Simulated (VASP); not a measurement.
# TaBiO (P2_1/c) in VASP: relaxation of cell and atoms with PBE

Aim: the relaxation of cell and atoms of TaBiO with PBE.

Everything below comes from runs of VASP 6.6.1. Logs are shortened: lines on timing, memory, paths and dates and some standing lists are left out, and cuts for length are marked.

## (1) The cell of the first run

It takes space group P2_1/c (No. 14, monoclinic). Conventional cell: a = 5.930 Å, b = 6.010 Å, c = 6.190 Å, α = 90.00°, β = 99.60°, γ = 90.00°. Ta (site symmetry 1) has 3 O at 2.38 to 2.57 Å and 4 Bi at 2.46 to 2.58 Å within 3.1 Å. Bi (site symmetry 1) has 4 Ta at 2.46 to 2.58 Å and 1 O at 2.97 Å and 4 Bi at 3.01 to 3.15 Å within 3.2 Å. O (site symmetry 1) has 3 Ta at 2.38 to 2.57 Å and 4 Bi at 2.97 to 3.45 Å and 5 O at 3.04 to 3.27 Å within 3.5 Å.

## (2) Relaxation of cell and atoms, PBE

The input, INCAR:

```
ALGO = Normal
EDIFF = 1E-6
EDIFFG = -0.08
ENCUT = 600
GGA = PE
IBRION = 2
ISIF = 3
ISMEAR = 0
LASPH = T
LCHARG = F
LREAL = F
LWAVE = F
NELM = 80
NSW = 36
PREC = Accurate
SIGMA = 0.15
```

The input, KPOINTS:

```
k-points
0
Gamma
  2 2 2
```

The input, POSCAR:

```
TaBiO
1.0
    5.9300000000      0.0000000000      0.0000000000
    0.0000000000      6.0100000000      0.0000000000
   -1.0322985400      0.0000000000      6.1033154700
Ta Bi O
4 4 4
Direct
    0.7080000000      0.9540000000      0.7870000000
    0.2920000000      0.4540000000      0.7130000000
    0.2920000000      0.0460000000      0.2130000000
    0.7080000000      0.5460000000      0.2870000000
    0.4450000000      0.7440000000      0.9780000000
    0.5550000000      0.2440000000      0.5220000000
    0.5550000000      0.2560000000      0.0220000000
    0.4450000000      0.7560000000      0.4780000000
    0.9360000000      0.6760000000      0.6550000000
    0.0640000000      0.1760000000      0.8450000000
    0.0640000000      0.3240000000      0.3450000000
    0.9360000000      0.8240000000      0.1550000000
```

Potentials or basis: VASP PAW PBE potentials, release 64 (Ta_pv, Bi_d, O).

The run is started by

```bash
cat potpaw_PBE.64/Ta_pv/POTCAR potpaw_PBE.64/Bi_d/POTCAR potpaw_PBE.64/O/POTCAR > POTCAR
mpirun -np 1 vasp_std > vasp.out
```

OUTCAR:

```text
EDIFF = 1E-6
   EDIFFG = -0.08
   ENCUT = 600
   GGA = PE
   IBRION = 2
   ISIF = 3
   ISMEAR = 0
   LASPH = T
   LREAL = F
   NELM = 80
   NSW = 36
   PREC = Accurate

 ion  position               nearest neighbor table
   1  0.708  0.954  0.787-   9 2.38   5 2.46   6 2.46  10 2.47   8 2.55  12 2.57   7 2.58
   2  0.292  0.454  0.713-  10 2.38   6 2.46   5 2.46   9 2.47   7 2.55  11 2.57   8 2.58
   3  0.292  0.046  0.213-  11 2.38   7 2.46   8 2.46  12 2.47   6 2.55  10 2.57   5 2.58
   4  0.708  0.546  0.287-  12 2.38   8 2.46   7 2.46  11 2.47   5 2.55   9 2.57   6 2.58
   5  0.445  0.744  0.978-   1 2.46   2 2.46   4 2.55   3 2.58   7 3.01   8 3.10   8 3.10   7 3.15
[... 7 lines left out ...]
   9  0.936  0.676  0.655-   1 2.38   2 2.47   4 2.57
  10  0.064  0.176  0.845-   2 2.38   1 2.47   3 2.57
  11  0.064  0.324  0.345-   3 2.38   4 2.47   2 2.57
  12  0.936  0.824  0.155-   4 2.38   3 2.47   1 2.57

  LATTYP: Found a simple monoclinic cell.
 ALAT       =     5.9300000000
 B/A-ratio  =     1.0134907251
 C/A-ratio  =     1.0438448567
 COS(beta)  =    -0.1667687464

  Lattice vectors:

 A1 = (   5.9300000000,   0.0000000000,   0.0000000000)
 A2 = (   0.0000000000,   6.0100000000,   0.0000000000)
 A3 = (  -1.0322985400,   0.0000000000,   6.1033154700)

Analysis of symmetry for initial positions (statically):
=====================================================================
 Subroutine PRICEL returns:
 Original cell was already a primitive cell.

 Routine SETGRP: Setting up the symmetry group for a
 simple monoclinic supercell.

 Subroutine GETGRP returns: Found  4 space group operations
 (whereof  2 operations were pure point group operations)
 out of a pool of  4 trial point group operations.

The static configuration has the point symmetry S_2 .
 The point group associated with its full space group is C_2h.

Analysis of symmetry for dynamics (positions and initial velocities):
=====================================================================
 Subroutine PRICEL returns:
 Original cell was already a primitive cell.

 Routine SETGRP: Setting up the symmetry group for a
 simple monoclinic supercell.

 Subroutine GETGRP returns: Found  4 space group operations
 (whereof  2 operations were pure point group operations)
 out of a pool of  4 trial point group operations.

The dynamic configuration has the point symmetry S_2 .
 The point group associated with its full space group is C_2h.

[... 92 lines left out ...]
   PREC   = accura    normal or accurate (medium, high low for compatibility)
   ISTART =      0    job   : 0-new  1-cont  2-samecut
   ICHARG =      2    charge: 1-file 2-atom 10-const
   ISPIN  =      1    spin polarized calculation?
   LNONCOLLINEAR =      F non collinear calculations
   LSORBIT =      F    spin-orbit coupling
   LASPH  =      T    aspherical Exc in radial PAW
   ENCUT  =  600.0 eV  44.10 Ry    6.64 a.u.  11.84 12.00 12.36*2*pi/ulx,y,z
   NELM   =     80;   NELMIN=  2; NELMDL= -5     # of ELM steps
   EDIFF  = 0.1E-05   stopping-criterion for ELM
   LREAL  =      F    real-space projection
   EDIFFG = -.8E-01   stopping-criterion for IOM
   NSW    =     36    number of steps for IOM
   IBRION =      2    ionic relax: 0-MD 1-quasi-New 2-CG
   NFREE  =      1    steps in history (QN), initial steepest desc. (CG)
   ISIF   =      3    stress and relaxation
   ISYM   =      2    0-nonsym 1-usesym 2-fastsym
   POTIM  = 0.5000    time-step for ionic-motion
   TEBEG  =    0.0;   TEEND  =   0.0 temperature during run
   PSTRESS=    0.0 pullay stress
   NELECT =     128.0000    total number of electrons
   NUPDOWN=      -1.0000    fix difference up-down
   EMIN   =  10.00;   EMAX   =-10.00  energy-range for DOS
   EFERMI =   0.00;   METHOD = LEGACY
   ISMEAR =     0;   SIGMA  =   0.15  broadening in eV -4-tet -1-fermi 0-gaus
   EFERMI_NEDOS =   21; number of points for ismear=-14 and -15
   IALGO  =     38    algorithm
   IMIX   =      4    mixing-type and parameters
     AMIX     =   0.40;   BMIX     =  1.00
     AMIX_MAG =   1.60;   BMIX_MAG =  1.00
  volume/ion in A,a.u.               =      18.13       122.32
  Fermi-wavevector in a.u.,A,eV,Ry     =   1.371871  2.592460 25.606560  1.882029
  Thomas-Fermi vector in A             =   2.497529
   LORBIT       =      0    0 simple, 1 ext, 2 COOP (PROOUT), +10 PAW based schemes
   GGA     = PE    functional components
   LHFCALC =     F    Hartree Fock is set to
   AEXX    =    0.0000 exact exchange contribution
   IVDW    =     0    specifies the selected vdW correction
   LEPSILON=     F    determine dielectric tensor
   LRPA    =     F    only Hartree local field effects (RPA)
 conjugate gradient relaxation of ions
 non-spin polarized calculation
 Gauss-broadening in eV      SIGMA  =   0.15
  energy-cutoff  :      600.00
  volume of cell :      217.52
 maximum number of plane-waves:      7276
 NGX is ok and might be reduce to    48
   NGX = 23   NGY = 25   NGZ = 25

--------------------------------------- Ionic step        1  -------------------------------------------

 number of electron     128.0000000 magnetization

 Free energy of the ion-electron system (eV)
  ---------------------------------------------------
  ext. energy  EPLUGINS =         0.00000000
  ---------------------------------------------------
  free energy    TOTEN  =       -68.94479055 eV

  energy without entropy =      -68.87599624  energy(sigma->0) =      -68.91039340

------------------------ aborting loop because EDIFF is reached ----------------------------------------

  FORCE on cell =-STRESS in cart. coord.  units (eV):
  Direction    XX          YY          ZZ          XY          YZ          ZX
  --------------------------------------------------------------------------------------
  -------------------------------------------------------------------------------------
  Total       21.6854805     63.4526483     70.7770111      0.0000000      0.0000000     -8.6249541
  in kB      159.7293217    467.3748638    521.3241180      0.0000000      0.0000000    -63.5290542
  external PRESSURE =     382.8094345 kB  Pullay stress =       0.0000000 kB
[... 1400 lines left out ...]
     75       6.4482      0.00000
     76       6.4482      0.00000

[... ionic steps 4 to 20 ...]

--------------------------------------- Ionic step       21  -------------------------------------------

 number of electron     128.0000012 magnetization

------------------------ aborting loop because EDIFF is reached ----------------------------------------
[... 87 lines left out ...]
--------------------------------------- Ionic step       23  -------------------------------------------

 number of electron     128.0000001 magnetization

 Free energy of the ion-electron system (eV)
  ---------------------------------------------------
  ext. energy  EPLUGINS =         0.00000000
  ---------------------------------------------------
  free energy    TOTEN  =       -92.30372231 eV

  energy without entropy =      -92.23216293  energy(sigma->0) =      -92.26794262

 E-fermi :   6.8318     XC(G=0): -10.7002

 val. band max:        6.7870984485   @ k =   0.0000   0.0000   0.5000
 cond. band min:       6.9021124552   @ k =   0.5000   0.5000   0.5000
 fundamental gap:      0.1150140067
 Fermi energy:         6.8317931039
[... 669 lines left out ...]
  FREE ENERGIE OF THE ION-ELECTRON SYSTEM (eV)
  ---------------------------------------------------
  free  energy   TOTEN  =       -92.3037223122 eV

  energy  without entropy=      -92.2321629303  energy(sigma->0) =      -92.26794262

 reached required accuracy - stopping structural energy minimisation
```

OSZICAR:

```text
N       E                     dE             d eps       ncg     rms          rms(c)
DAV:   1     0.194684515582E+04    0.19468E+04   -0.70526E+04  1216   0.224E+03
DAV:   2     0.239496245935E+03   -0.17073E+04   -0.16653E+04  1240   0.664E+02
DAV:   3    -0.519296673493E+02   -0.29143E+03   -0.27374E+03  1392   0.244E+02
[... 260 lines left out ...]
DAV:   2    -0.923039228349E+02   -0.13415E-01   -0.14962E-01  1536   0.207E+00    0.163E-01
DAV:   3    -0.923038116716E+02    0.11116E-03   -0.35190E-03  1736   0.276E-01    0.876E-02
DAV:   4    -0.923037131450E+02    0.98527E-04   -0.38293E-04  1528   0.938E-02    0.234E-02
DAV:   5    -0.923037216351E+02   -0.84900E-05   -0.89911E-05  1496   0.491E-02    0.117E-02
DAV:   6    -0.923037223122E+02   -0.67716E-06   -0.38405E-06  1256   0.883E-03
  23 F= -.92303722E+02 E0= -.92267943E+02  d E =-.481139E-02
```

It took 80 min on 1 thread of Intel Xeon 8259CL, shared host; peak memory 0.44 GiB.

What came out:

- Free energy: -92.3037 eV
- Relaxed volume: 20.09 Å³/atom
- Relaxed cell: a = 6.040 Å, b = 6.343 Å, c = 6.419 Å, α = 90.00°, β = 101.36°, γ = 90.00°
- Space group after relaxing (to 0.1 Å): P2_1/c (No. 14)
- Energy gained by relaxing: 1946.6 meV/atom
- Ionic steps: 23
- Pressure after relaxing: 0.1 GPa
- Largest force after relaxing: 0.067 eV/Å
- Band gap on the k mesh: zero (bands 64 and 65 overlap by 0.50 eV)

Forces in eV/Å, atoms in the order of the input:
```
Ta   0.030 -0.057  0.019
Ta  -0.030 -0.057 -0.019
Ta  -0.030  0.057 -0.019
Ta   0.030  0.057  0.019
Bi   0.011 -0.024 -0.054
Bi  -0.011 -0.024  0.054
Bi  -0.011  0.024  0.054
Bi   0.011  0.024 -0.054
O   -0.045  0.003 -0.032
O    0.045  0.003  0.032
O    0.045 -0.003  0.032
O   -0.045 -0.003 -0.032
```

Step by step:
| step | energy change (eV) | largest force (eV/Å) | pressure (GPa) | volume (Å³) |
| --- | --- | --- | --- | --- |
| 1 | 0.0000 | 13.6569 | 38.28 | 217.52 |
| 2 | -6.0804 | 1.9148 | -21.09 | 380.93 |
| 3 | -14.8401 | 3.9532 | -13.40 | 287.53 |
| 4 | -14.9313 | 4.2799 | -12.02 | 282.36 |
| 5 | -14.9355 | 4.6056 | -10.62 | 277.74 |
| 6 | -20.6030 | 2.8447 | -1.50 | 241.19 |
| 7 | -21.1680 | 1.2833 | 7.82 | 226.15 |
| 8 | -21.1986 | 1.5494 | 5.84 | 228.69 |
| 9 | -22.2765 | 1.0083 | -0.13 | 240.23 |
| 10 | -22.3587 | 1.2639 | -1.82 | 245.32 |
| 11 | -22.7953 | 1.0190 | -0.44 | 241.37 |
| 12 | -22.8037 | 0.9771 | -0.02 | 240.76 |
| 13 | -23.0288 | 0.6221 | 0.15 | 239.99 |
| 14 | -23.1140 | 0.5064 | 0.51 | 239.28 |
| 15 | -23.2591 | 0.3137 | -0.57 | 241.02 |
| 16 | -23.2660 | 0.3625 | -0.80 | 241.44 |
| 17 | -23.3068 | 0.1720 | 1.37 | 238.31 |
| 18 | -23.3071 | 0.1708 | 1.18 | 238.56 |
| 19 | -23.3405 | 0.1437 | -0.05 | 241.59 |
| 20 | -23.3409 | 0.1462 | -0.20 | 241.98 |
| 21 | -23.3493 | 0.1198 | -0.12 | 241.67 |
| 22 | -23.3541 | 0.1101 | 0.02 | 241.20 |
| 23 | -23.3589 | 0.0674 | 0.10 | 241.14 |

Final structure:
```cif
data_structure
_symmetry_space_group_name_H-M 'P 1'
_symmetry_Int_Tables_number 1
_cell_length_a 6.0401
_cell_length_b 6.3432
_cell_length_c 6.4195
_cell_angle_alpha 90.000
_cell_angle_beta 101.358
_cell_angle_gamma 90.000
_cell_volume 241.14
loop_
_atom_site_label
_atom_site_type_symbol
_atom_site_fract_x
_atom_site_fract_y
_atom_site_fract_z
_atom_site_occupancy
Ta1 Ta 0.84671 0.90928 0.84250 1
Ta2 Ta 0.15329 0.40928 0.65750 1
Ta3 Ta 0.15329 0.09072 0.15750 1
Ta4 Ta 0.84671 0.59072 0.34250 1
Bi1 Bi 0.42321 0.74058 0.96474 1
Bi2 Bi 0.57679 0.24058 0.53526 1
Bi3 Bi 0.57679 0.25942 0.03526 1
Bi4 Bi 0.42321 0.75942 0.46474 1
O1 O 0.95114 0.67499 0.67478 1
O2 O 0.04886 0.17499 0.82522 1
O3 O 0.04886 0.32501 0.32522 1
O4 O 0.95114 0.82501 0.17478 1
```

Levels at points of the mesh, in eV from the Fermi level:
```
           k point  band 61  band 62  band 63  band 64  band 65  band 66  band 67  band 68
(0.00, 0.00, 0.00)    -1.26    -0.73    -0.72     0.45     0.51     0.66     0.75     0.94
(0.50, 0.00, 0.00)    -1.45    -1.09    -0.28     0.11     0.27     0.45     0.71     1.19
(0.00, 0.50, 0.00)    -1.04    -1.04    -0.35    -0.35     0.47     0.47     1.06     1.06
(0.50, 0.50, 0.00)    -1.18    -1.18    -0.43    -0.43     0.16     0.16     0.81     0.81
(0.00, 0.00, 0.50)    -0.90    -0.90    -0.68    -0.68    -0.04    -0.04     0.69     0.69
(0.50, 0.00, 0.50)    -1.20    -1.20    -0.11    -0.11     0.14     0.14     0.72     0.72
(0.00, 0.50, 0.50)    -1.53    -1.53    -0.95    -0.95     0.31     0.31     0.37     0.37
(0.50, 0.50, 0.50)    -1.39    -1.39    -0.72    -0.72     0.07     0.07     0.36     0.36
```

Caveat: the k points lie up to 0.53 Å⁻¹ apart in the final cell; spin-orbit coupling is left out, which moves the levels of the heavy elements; the relaxation stopped at a loose force limit of 0.08 eV/Å, so its end isn't a converged minimum.
